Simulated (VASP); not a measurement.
## PbS: G0W0 quasiparticle levels with PBE

Crystal: PbS.

```
Pb S
1.0
     0.00000    2.97057    2.97057
     2.97057    0.00000    2.97057
     2.97057    2.97057    0.00000
Pb S
1 1
Direct
  0.00000 0.00000 0.00000
  0.50000 0.50000 0.50000
```

```json
{
  "Program": "VASP 6.6.1",
  "Task": "G0W0 quasiparticle levels",
  "Functional": "PBE",
  "Potentials or basis": "VASP PAW PBE potentials, release 64 (Pb_d_GW, S_GW)",
  "Cutoff": "500 eV",
  "k mesh": "4 × 4 × 4",
  "Occupations": "gaussian, width 0.01 eV",
  "Spin": "no spin polarisation",
  "Dipole correction": "no",
  "GW scheme": "G0W0",
  "GW iterations": "1",
  "Cutoff of the response function": "140",
  "Frequency points": "96",
  "Empty bands": "197",
  "Further INCAR settings": "ALGO = EVGW0; EDIFF = 1e-08; NBANDS = 208"
}
```

```yaml
Quasiparticle_gap: 0.71 eV
Least_direct_quasiparticle_gap: 0.71 eV
Band_gap_of_the_starting_levels_on_the_mesh: 0.38 eV
Least_direct_gap_of_the_starting_levels_on_the_mesh: 0.38 eV
```

Wall time 9.8 min on 1 thread of Intel Xeon 8259CL, on a shared host, peak memory 0.63 GiB.

Caveat: the k points lie up to 0.46 Å⁻¹ apart; bands, screening cutoff and mesh are small and nothing is extrapolated, so the quasiparticle values aren't converged; spin-orbit coupling is left out, which moves the levels of the heavy elements.
